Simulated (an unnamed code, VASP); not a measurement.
## One calculation of Au, two programs

```
Au
1.0
     0.00000    2.02296    2.02296
     2.02296    0.00000    2.02296
     2.02296    2.02296    0.00000
Au
1
Direct
  0.00000 0.00000 0.00000
```

Alike in both runs: task single point; functional LDA; k mesh 13 × 13 × 13; no spin polarisation.

|  | VASP | unnamed code |
| --- | --- | --- |
| version | VASP 6.6.1 | unnamed code |
| potentials or method | VASP PAW LDA potentials, release 64 (Au), cutoff 520 eV | plane waves (420 eV) with PAW, scalar-relativistic |
| occupations | methfessel-paxton of order 1, width 0.6 eV | cold, width 0.6 eV |
| valence electrons in the cell | 11 | 19 |

```tsv
	VASP	unnamed code	unnamed code less VASP
pressure (GPa)	0.6	0.2	-0.38
```

LDA's correlation is that of Perdew and Zunger in VASP and of Perdew and Wang (1992) in the unnamed code. VASP's potentials hold 11 valence electrons a cell and the unnamed code's 19, so a difference there can come from the potentials and not from the codes.

Spin-orbit coupling is off throughout.

Cost of the runs:

- unnamed code: 0.71 s of wall time on 2 threads of an Arm Neoverse V1, started by `dft run input.yaml --threads 2 --pin off --max-ram 5120MiB --backend cpu --events-out ev --progress --plain --runs-dir out`.

Each time is that of a single run on a host shared with other jobs, which can slow it. A time includes anything else that the run computed. The unnamed code was a development build. These times show the scale of the cost.
